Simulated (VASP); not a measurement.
Here is a VASP 6.6.1 calculation.

File INCAR:

```
SYSTEM = Te2Mo
PREC = Accurate
ENCUT = 500
EDIFF = 1E-6
ISMEAR = 1
SIGMA = 0.15
LREAL = .FALSE.
LASPH = .TRUE.
NELM = 120
ALGO = Normal
ISIF = 2
LWAVE = .FALSE.
LCHARG = .FALSE.
GGA = PE
NBANDS = 35
GGA_COMPAT = .FALSE.
```

Contents of KPOINTS:

```
Automatic mesh
0
G
  8 8 2
  0 0 0
```

POSCAR

```
Te2Mo
1.0
    3.5182000000      0.0000000000      0.0000000000
   -1.7591000000      3.0468505756      0.0000000000
    0.0000000000      0.0000000000     13.9736000000
Te Mo
4 2
Direct
    0.3333333333      0.6666666667      0.6210000000
    0.3333333333      0.6666666667      0.8790000000
    0.6666666667      0.3333333333      0.1210000000
    0.6666666667      0.3333333333      0.3790000000
    0.3333333333      0.6666666667      0.2500000000
    0.6666666667      0.3333333333      0.7500000000
```

Potentials or basis: VASP PAW PBE potentials, release 64 (Te, Mo_sv).

Launch:

```console
$ cat potpaw_PBE.64/Te/POTCAR potpaw_PBE.64/Mo_sv/POTCAR > POTCAR
$ mpirun -np 1 vasp_std > vasp.out
```

(1) What does it give for the band gap on the k mesh?

(2) Estimate the largest force.

(3) What does it give for the pressure?

Answers

(1) 0.80 eV (least direct gap 1.21 eV).

(2) 0.185 eV/Å.

(3) 2.9 GPa.

Caveat: spin-orbit coupling is left out, which moves the levels of the heavy elements; this functional lacks dispersion, which binds layers or chains, so the pressure and a relaxed spacing across them are unreliable.

The PBE single point behind this (6 atoms in its input) took 1.9 min (wall time) on one MPI rank of Intel Xeon Platinum 8259CL (Skylake/Cascade Lake). The host was shared with other jobs, which can slow a run.
